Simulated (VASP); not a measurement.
# MoN2 (lda) (P6_3/mmc) in VASP: further runs

The runs below take MoN2 (lda) through single point, relaxation of cell and atoms, with LDA.

All numbers are computed with VASP 6.6.1; they aren't measurements. Logs are shortened: lines on timing, memory, paths and dates and some standing lists are left out, and cuts for length are marked.

## Step 1: The cell of the first run

It takes space group P6_3/mmc (No. 194, hexagonal). Conventional cell: a = 3.007 Å, b = 3.007 Å, c = 6.887 Å, α = 90.00°, β = 90.00°, γ = 120.00°. Mo (site symmetry -6m2) has 8 N at 2.02 to 2.41 Å within 2.7 Å. Within 2.7 Å of N (site symmetry 3m) lie 4 Mo at 2.02 to 2.41 Å and 4 N at 2.07 to 2.22 Å.

## Step 2: Single point, LDA

The input, INCAR:

```
SYSTEM = MoN2
  PREC = Accurate
  ENCUT = 520
  EDIFF = 1E-7
  ISMEAR = 0
  SIGMA = 0.1
  LREAL = .False.
  LASPH = .True.
  NELM = 100
  ALGO = Normal
  ISIF = 2
  LWAVE = .False.
  LCHARG = .False.
  NBANDS = 33
```

The input, KPOINTS:

```
regular mesh
0
Gamma
  15 15 6
  0 0 0
```

The input, POSCAR:

```
MoN2
1.0
    3.0070131115      0.0000000000      0.0000000000
   -1.5035065558      2.6041497441      0.0000000000
    0.0000000000      0.0000000000      6.8870594484
Mo N
2 4
Direct
    0.3333333333      0.6666666667      0.2500000000
    0.6666666667      0.3333333333      0.7500000000
    0.3333333333      0.6666666667      0.6000603160
    0.6666666667      0.3333333333      0.1000603160
    0.3333333333      0.6666666667      0.8999396840
    0.6666666667      0.3333333333      0.3999396840
```

Potentials or basis: VASP PAW LDA potentials, release 64 (Mo_sv, N).

On the command line:

```
$ cat potpaw_LDA.64/Mo_sv/POTCAR potpaw_LDA.64/N/POTCAR > POTCAR
$ mpirun -np 1 vasp_std > vasp.out
```

OUTCAR:

```text
SYSTEM = MoN2
   PREC = Accurate
   ENCUT = 520
   EDIFF = 1E-7
   ISMEAR = 0
   LREAL = .False.
   LASPH = .True.
   NELM = 100
   ISIF = 2

 ion  position               nearest neighbor table
   1  0.333  0.667  0.250-   4 2.02   6 2.02   4 2.02   6 2.02   4 2.02   6 2.02   5 2.41   3 2.41

   2  0.667  0.333  0.750-   3 2.02   5 2.02   3 2.02   5 2.02   3 2.02   5 2.02   4 2.41   6 2.41

   3  0.333  0.667  0.600-   2 2.02   2 2.02   2 2.02   1 2.41
   4  0.667  0.333  0.100-   1 2.02   1 2.02   1 2.02   2 2.41
   5  0.333  0.667  0.900-   2 2.02   2 2.02   2 2.02   1 2.41
   6  0.667  0.333  0.400-   1 2.02   1 2.02   1 2.02   2 2.41

  LATTYP: Found a hexagonal cell.
 ALAT       =     3.0070131115
 C/A-ratio  =     2.2903323641

  Lattice vectors:

 A1 = (   3.0070131115,   0.0000000000,   0.0000000000)
 A2 = (  -1.5035065558,   2.6041497441,   0.0000000000)
 A3 = (   0.0000000000,   0.0000000000,   6.8870594484)

Analysis of symmetry for initial positions (statically):
=====================================================================
 Subroutine PRICEL returns:
 Original cell was already a primitive cell.

 Routine SETGRP: Setting up the symmetry group for a
 hexagonal supercell.

 Subroutine GETGRP returns: Found 24 space group operations
 (whereof 12 operations were pure point group operations)
 out of a pool of 24 trial point group operations.

The static configuration has the point symmetry D_3d.
 The point group associated with its full space group is D_6h.

Analysis of symmetry for dynamics (positions and initial velocities):
=====================================================================
 Subroutine PRICEL returns:
 Original cell was already a primitive cell.

 Routine SETGRP: Setting up the symmetry group for a
 hexagonal supercell.

 Subroutine GETGRP returns: Found 24 space group operations
 (whereof 12 operations were pure point group operations)
 out of a pool of 24 trial point group operations.

The dynamic configuration has the point symmetry D_3d.
 The point group associated with its full space group is D_6h.

 Subroutine INISYM returns: Found 24 space group operations
 (whereof 12 operations are pure point group operations),
 and found     1 'primitive' translations

----------------------------------------------------------------------------------------

                                     Primitive cell

  volume of cell :      53.9306

  direct lattice vectors                    reciprocal lattice vectors
     3.007013112  0.000000000  0.000000000     0.332555916  0.192001248  0.000000000
    -1.503506556  2.604149744  0.000000000     0.000000000  0.384002495  0.000000000
[... 100 lines left out ...]
   ISYM   =      2    0-nonsym 1-usesym 2-fastsym
   POTIM  = 0.5000    time-step for ionic-motion
   TEBEG  =    0.0;   TEEND  =   0.0 temperature during run
   PSTRESS=    0.0 pullay stress
   NELECT =      48.0000    total number of electrons
   NUPDOWN=      -1.0000    fix difference up-down
   EMIN   =  10.00;   EMAX   =-10.00  energy-range for DOS
   EFERMI =   0.00;   METHOD = LEGACY
   ISMEAR =     0;   SIGMA  =   0.10  broadening in eV -4-tet -1-fermi 0-gaus
   EFERMI_NEDOS =   21; number of points for ismear=-14 and -15
   IALGO  =     38    algorithm
   IMIX   =      4    mixing-type and parameters
     AMIX     =   0.40;   BMIX     =  1.00
     AMIX_MAG =   1.60;   BMIX_MAG =  1.00
  volume/ion in A,a.u.               =       8.99        60.66
  Fermi-wavevector in a.u.,A,eV,Ry     =   1.574745  2.975836 33.740019  2.479821
  Thomas-Fermi vector in A             =   2.675833
   LORBIT       =      0    0 simple, 1 ext, 2 COOP (PROOUT), +10 PAW based schemes
   GGA     = CA    functional components
   LHFCALC =     F    Hartree Fock is set to
   AEXX    =    0.0000 exact exchange contribution
   IVDW    =     0    specifies the selected vdW correction
   LEPSILON=     F    determine dielectric tensor
   LRPA    =     F    only Hartree local field effects (RPA)
 non-spin polarized calculation
 Gauss-broadening in eV      SIGMA  =   0.10
  energy-cutoff  :      520.00
  volume of cell :       53.93
 maximum number of plane-waves:      1502
 NGX is ok and might be reduce to    24
   NGX = 11   NGY = 11   NGZ = 25

 number of electron      47.9999998 magnetization

 Free energy of the ion-electron system (eV)
  ---------------------------------------------------
  ext. energy  EPLUGINS =         0.00000000
  ---------------------------------------------------
  free energy    TOTEN  =       -59.10204778 eV

  energy without entropy =      -59.09524850  energy(sigma->0) =      -59.09864814

 E-fermi :  11.0213     XC(G=0): -13.6490

 val. band max:       11.0199396626   @ k =   0.1333   0.0667   0.3333
 cond. band min:      11.0277161283   @ k =   0.3333   0.2000   0.0000
 fundamental gap:      0.0077764657
 Fermi energy:        11.0213204670

 k-point     1 :       0.0000    0.0000    0.0000
  band No.  band energies     occupation
      1     -50.7007      2.00000
      2     -50.6954      2.00000
      3     -25.0973      2.00000
      4     -24.9597      2.00000
      5     -24.7887      2.00000
      6     -24.7887      2.00000
[... 853 lines left out ...]
     32      16.3201      0.00000
     33      17.1370      0.00000

 [... further k-points ...]

------------------------ aborting loop because EDIFF is reached ----------------------------------------

  FORCE on cell =-STRESS in cart. coord.  units (eV):
  Direction    XX          YY          ZZ          XY          YZ          ZX
  --------------------------------------------------------------------------------------
  -------------------------------------------------------------------------------------
  Total        7.4519558      7.4519558      7.2921149     -0.0000000      0.0000000      0.0000000
  in kB      221.3837522    221.3837522    216.6351758     -0.0000000      0.0000000      0.0000000
  external PRESSURE =     219.8008934 kB  Pullay stress =       0.0000000 kB

 VOLUME and BASIS-vectors are now :
 -----------------------------------------------------------------------------
  energy-cutoff  :      520.00
  volume of cell :       53.93
      direct lattice vectors                 reciprocal lattice vectors
     3.007013112  0.000000000  0.000000000     0.332555916  0.192001248  0.000000000
    -1.503506556  2.604149744  0.000000000     0.000000000  0.384002495  0.000000000
     0.000000000  0.000000000  6.887059448     0.000000000  0.000000000  0.145199850

 POSITION                                       TOTAL-FORCE (eV/Angst)
 -----------------------------------------------------------------------------------
     -0.00000      1.73610      1.72176        -0.000000      0.000000     -0.000000
      1.50351      0.86805      5.16529         0.000000     -0.000000     -0.000000
     -0.00000      1.73610      4.13265        -0.000000     -0.000000     -0.076768
      1.50351      0.86805      0.68912         0.000000      0.000000     -0.076768
     -0.00000      1.73610      6.19794        -0.000000     -0.000000      0.076768
      1.50351      0.86805      2.75441        -0.000000      0.000000      0.076768
 -----------------------------------------------------------------------------------
    total drift:                               -0.000000      0.000000     -0.000000

  FREE ENERGIE OF THE ION-ELECTRON SYSTEM (eV)
  ---------------------------------------------------
  free  energy   TOTEN  =       -59.1020477784 eV

  energy  without entropy=      -59.0952484988  energy(sigma->0) =      -59.09864814
```

OSZICAR:

```text
N       E                     dE             d eps       ncg     rms          rms(c)
DAV:   1     0.489433965125E+03    0.48943E+03   -0.28428E+04  7208   0.152E+03
DAV:   2    -0.438197722645E+02   -0.53325E+03   -0.50266E+03  8181   0.455E+02
DAV:   3    -0.714613213057E+02   -0.27642E+02   -0.26576E+02  8668   0.100E+02
DAV:   4    -0.718366757513E+02   -0.37535E+00   -0.37303E+00  8307   0.108E+01
DAV:   5    -0.718416894494E+02   -0.50137E-02   -0.50069E-02  8299   0.114E+00    0.651E+01
DAV:   6    -0.665761965126E+02    0.52655E+01   -0.75371E+01  7845   0.614E+01    0.220E+01
DAV:   7    -0.603415202954E+02    0.62347E+01   -0.42948E+01  8031   0.481E+01    0.222E+01
DAV:   8    -0.591640075294E+02    0.11775E+01   -0.29999E+00  8161   0.131E+01    0.250E+00
DAV:   9    -0.591067522934E+02    0.57255E-01   -0.27793E-01  8917   0.306E+00    0.108E+00
DAV:  10    -0.591025635520E+02    0.41887E-02   -0.19732E-02  8159   0.882E-01    0.260E-01
DAV:  11    -0.591021463109E+02    0.41724E-03   -0.85152E-04  8166   0.217E-01    0.114E-01
DAV:  12    -0.591020479910E+02    0.98320E-04   -0.34795E-04  8317   0.136E-01    0.245E-02
DAV:  13    -0.591020477716E+02    0.21936E-06   -0.94821E-06  8330   0.230E-02    0.318E-03
DAV:  14    -0.591020477784E+02   -0.67321E-08   -0.41014E-07  7422   0.416E-03
   1 F= -.59102048E+02 E0= -.59098648E+02  d E =-.679928E-02
```

It took 3.1 min on 1 thread of Intel Xeon Platinum 8259CL at 2.50GHz (Skylake/Cascade Lake), shared host; peak memory 0.26 GiB.

Results:

```
Free energy            : -59.1020 eV
Pressure               : 22.0 GPa
Largest force          : 0.077 eV/Å
Band gap on the k mesh : zero (band 24 reaches 12.12 eV, above the bottom of band 25 at 10.51 eV)
```

Forces on the atoms (eV/Å):
```
Mo   0.000  0.000  0.000
Mo   0.000  0.000  0.000
N    0.000  0.000 -0.077
N    0.000  0.000 -0.077
N    0.000  0.000  0.077
N    0.000  0.000  0.077
```

Stress tensor (GPa, compression positive):
```
22.14  0.00  0.00
 0.00 22.14  0.00
 0.00  0.00 21.66
```

Levels at points of the mesh, in eV from the Fermi level:
```
           k point  band 20  band 21  band 22  band 23  band 24  band 25  band 26  band 27  band 28  band 29
(0.00, 0.00, 0.00)    -2.73    -2.73    -2.02    -1.31    -0.47     1.92     2.16     2.16     2.64     3.02
(0.00, 0.00, 0.50)    -3.75    -3.75    -3.75     0.43     0.43     2.10     2.10     2.75     2.75     2.75
```

## Step 3: Relaxation of cell and atoms, LDA, target pressure 20.4 GPa, at which the enthalpy is minimised

This run uses another cell than the first one, of 9.07 Å³/atom, 1.009 times its volume.

The input, INCAR:

```
SYSTEM = MoN2
  PREC = Accurate
  ENCUT = 600
  EDIFF = 1E-6
  ISMEAR = 0
  SIGMA = 0.1
  LREAL = .FALSE.
  LASPH = .TRUE.
  NELM = 100
  ALGO = Normal
  ISIF = 3
  LWAVE = .FALSE.
  LCHARG = .FALSE.
  IBRION = 2
  NSW = 100
  EDIFFG = -0.002
  PSTRESS = 204.0
```

The input, KPOINTS:

```
Automatic mesh
0
G
  15 15 6
  0 0 0
```

The input, POSCAR:

```
MoN2
1.0
    2.9557890724      0.0000000000      0.0000000000
   -1.4778945362      2.5597884249      0.0000000000
    0.0000000000      0.0000000000      7.1928689488
Mo N
2 4
Direct
    0.3333333333      0.6666666667      0.2500000000
    0.6666666667      0.3333333333      0.7500000000
    0.3333333333      0.6666666667      0.6025039301
    0.6666666667      0.3333333333      0.1025039301
    0.3333333333      0.6666666667      0.8974960699
    0.6666666667      0.3333333333      0.3974960699
```

Potentials or basis: VASP PAW LDA potentials, release 64 (Mo_sv, N).

On the command line:

```
$ cat potpaw_LDA.64/Mo_sv/POTCAR potpaw_LDA.64/N/POTCAR > POTCAR
$ mpirun -np 1 vasp_std > vasp.out
```

Wall time 48 min (1 thread of Intel Xeon Platinum 8259CL at 2.50GHz (Skylake/Cascade Lake), shared host); peak memory 0.29 GiB.

Results (log left out):

* Free energy: -59.0690 eV
* Relaxed volume: 8.92 Å³/atom
* Relaxed cell: a = 3.049 Å, b = 3.049 Å, c = 6.649 Å, α = 90.00°, β = 90.00°, γ = 120.00°
* Space group after relaxing (to 0.05 Å): P6_3/mmc (No. 194)
* Energy change on relaxing (the enthalpy is what falls): +6.2 meV/atom
* Ionic steps: 45
* Pressure after relaxing: 20.4 GPa
* Band gap on the k mesh: zero (band 24 reaches 12.06 eV, above the bottom of band 25 at 10.74 eV)

Step by step:
| step | energy change (eV) | largest force (eV/Å) | pressure (GPa) | volume (Å³) |
| --- | --- | --- | --- | --- |
| 1 | 0.0000 | 0.0210 | 22.12 | 54.42 |
| 3 | -0.1222 | 0.0425 | 15.74 | 55.18 |
| 5 | -0.0723 | 0.2715 | 19.41 | 54.60 |
| 7 | -0.0514 | 0.2190 | 20.15 | 54.39 |
| 9 | -0.0294 | 0.0528 | 19.61 | 54.17 |
| 11 | -0.0199 | 0.0159 | 20.30 | 54.09 |
| 13 | -0.0209 | 0.0028 | 20.29 | 54.10 |
| 15 | -0.0154 | 0.0318 | 20.49 | 54.06 |
| 17 | -0.0066 | 0.0360 | 20.81 | 53.99 |
| 19 | -0.0017 | 0.0157 | 20.65 | 53.94 |
| 21 | 0.0158 | 0.0759 | 20.06 | 53.76 |
| 23 | 0.0339 | 0.1775 | 19.78 | 53.59 |
| 25 | 0.0384 | 0.1998 | 19.76 | 53.55 |
| 27 | 0.0451 | 0.2208 | 19.82 | 53.50 |
| 29 | 0.0427 | 0.2102 | 19.79 | 53.52 |
| 31 | 0.0443 | 0.1881 | 20.01 | 53.50 |
| 33 | 0.0520 | 0.0986 | 20.83 | 53.42 |
| 35 | 0.0603 | 0.0196 | 21.62 | 53.35 |
| 37 | 0.0383 | 0.0016 | 20.44 | 53.52 |
| 39 | 0.0364 | 0.0038 | 20.35 | 53.53 |
| 41 | 0.0380 | 0.0032 | 20.42 | 53.52 |
| 43 | 0.0380 | 0.0032 | 20.42 | 53.52 |
| 45 | 0.0374 | 0.0003 | 20.41 | 53.53 |

Final structure:
```
CELL_PARAMETERS angstrom
3.04884 0.00000 0.00000
-1.52442 2.64037 0.00000
0.00000 0.00000 6.64900
ATOMIC_POSITIONS crystal
Mo 0.33333 0.66667 0.25000
Mo 0.66667 0.33333 0.75000
N 0.33333 0.66667 0.59626
N 0.66667 0.33333 0.09626
N 0.33333 0.66667 0.90374
N 0.66667 0.33333 0.40374
```

Levels at points of the mesh, in eV from the Fermi level:
```
           k point  band 20  band 21  band 22  band 23  band 24  band 25  band 26  band 27  band 28
(0.00, 0.00, 0.00)    -2.50    -2.50    -1.93    -0.95    -0.64     1.61     1.75     1.75     2.64
(0.00, 0.00, 0.50)    -3.80    -3.80    -3.80    -0.23    -0.23     2.45     2.45     2.52     2.52
```

Caveat: the cell is relaxed towards a set pressure, so the enthalpy falls and the energy may rise.

## Step 4: Single point, LDA

This run uses another cell than the first one, of 10.87 Å³/atom, 1.210 times its volume.

The input, INCAR:

```
SYSTEM = MoN2
ALGO = Normal
EDIFF = 1E-6
ENCUT = 520
GGA = CA
ISIF = 2
ISMEAR = 0
LASPH = .True.
LCHARG = .True.
LELF = .True.
LREAL = .False.
LVHAR = .True.
LWAVE = .False.
NBANDS = 33
NELM = 100
PREC = Accurate
SIGMA = 0.1
```

The input, KPOINTS:

```
k-points
0
Gamma
  9 9 2
  0 0 0
```

The input, POSCAR:

```
MoN2
1.0
    2.7570000000      0.0000000000      0.0000000000
   -1.3785000000      2.3876320400      0.0000000000
    0.0000000000      0.0000000000      9.9100000000
Mo N
2 4
Direct
    0.3333333300      0.6666666700      0.2500000000
    0.6666666700      0.3333333300      0.7500000000
    0.3333333300      0.6666666700      0.6210000000
    0.6666666700      0.3333333300      0.1210000000
    0.3333333300      0.6666666700      0.8790000000
    0.6666666700      0.3333333300      0.3790000000
```

On the command line:

```
$ cat potpaw_LDA.64/Mo_sv/POTCAR potpaw_LDA.64/N/POTCAR > POTCAR
$ mpirun -np 1 vasp_std > vasp.out
```

It took 48 s on 1 thread of Intel Xeon Platinum 8259CL at 2.50GHz (Skylake/Cascade Lake), shared host; peak memory 0.19 GiB.

Results (log left out):

- Free energy: -56.8768 eV
- Pressure: 5.5 GPa
- Largest force: 2.037 eV/Å
- Band gap on the k mesh: zero (band 24 reaches 7.39 eV, above the bottom of band 25 at 6.24 eV)

Forces in eV/Å, atoms in the order of the input:
```
Mo   0.000  0.000  0.000
Mo   0.000  0.000  0.000
N    0.000  0.000  2.037
N    0.000  0.000  2.037
N    0.000  0.000 -2.037
N    0.000  0.000 -2.037
```

Stress tensor (GPa, compression positive):
```
 24.29   0.00   0.00
  0.00  24.29   0.00
  0.00   0.00 -32.16
```

Levels at points of the mesh, in eV from the Fermi level:
| k point | band 22 | band 23 | band 24 | band 25 | band 26 | band 27 |
| --- | --- | --- | --- | --- | --- | --- |
| (0.00, 0.00, 0.00) | -1.24 | -1.24 | 0.89 | 1.09 | 2.57 | 4.28 |
| (0.00, 0.00, 0.50) | -1.29 | -0.75 | -0.75 | 2.19 | 2.19 | 4.36 |

Caveat: forces of over 1 eV/Å act on the atoms, so gaps and moduli don't describe the material at rest.

## Step 5: Summary

```csv
task,cell,k mesh,cutoff (eV),gap on the mesh (eV),pressure (GPa),largest force (eV/Å)
single point,"a = 3.007, b = 3.007, c = 6.887 Å, angles 90.0, 90.0, 120.0°, 6 atoms",15 × 15 × 6,520,none,22.0,0.08
relaxation of cell and atoms,"relaxed to 20.4 GPa from a = 2.956, b = 2.956, c = 7.193 Å, angles 90.0, 90.0, 120.0°, 6 atoms",15 × 15 × 6,600,none,20.4,-
single point,"a = 2.757, b = 2.757, c = 9.910 Å, angles 90.0, 90.0, 120.0°, 6 atoms",9 × 9 × 2,520,none,5.5,2.04
```

Alike in all rows: level LDA; potentials or basis VASP PAW LDA potentials, release 64 (Mo_sv, N); no spin polarisation; smearing gaussian 0.1 eV.

Caveats: the cell is relaxed towards a set pressure, so the enthalpy falls and the energy may rise (some runs); forces of over 1 eV/Å act on the atoms, so gaps and moduli don't describe the material at rest (some runs).

Absolute energies hang on the potentials; compare differences alone.
